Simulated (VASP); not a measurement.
A run of VASP 6.6.1 is set up as follows.

File INCAR:

```
SYSTEM = Rh
ALGO     = Normal         ! electronic algorithm
EDIFF    = 1E-8           ! SCF threshold, eV
ENCUT    = 400            ! plane-wave cutoff, eV
GGA      = PS             ! functional
GGA_COMPAT= .False.      
ISIF     = 2              ! what is computed and relaxed
ISMEAR   = -1             ! smearing method
LASPH    = .True.         ! aspherical terms in the spheres
LCHARG   = .False.        ! write CHGCAR
LEFG     = .True.       
LREAL    = .False.        ! projectors in reciprocal space
LWAVE    = .False.        ! write WAVECAR
NBANDS   = 14             ! bands
NELM     = 120            ! most SCF steps
PREC     = Accurate       ! precision mode
SIGMA    = 0.05           ! smearing width, eV
```

The input KPOINTS:

```
k-points
0
Gamma
  16 16 16
  0 0 0
```

The input POSCAR:

```
Rh
1.0
   -1.5554302917      1.5554302917      1.5554302917
    1.5554302917     -1.5554302917      1.5554302917
    1.5554302917      1.5554302917     -1.5554302917
Rh
1
Direct
    0.0000000000      0.0000000000      0.0000000000
```

Potentials or basis: VASP PAW PBE potentials, release 64 (Rh_pv).

Command:

```bash
$ cat potpaw_PBE.64/Rh_pv/POTCAR > POTCAR
$ mpirun -np 1 vasp_std > vasp.out
```

**Question.** Estimate the pressure.

**Answer.** -18.7 GPa.

**Question.** Estimate the band gap on the k mesh.

**Answer.** Zero (an odd number of electrons rules out a gap without spin polarisation).

Caveat: the cell stands under tension; the PAW data sets were made with another functional, which shifts forces and pressure a little.

Run time: the VASP run behind this took 15 s of wall time on one MPI rank of Intel Xeon 8481C. The host was shared with other jobs, which can slow a run.
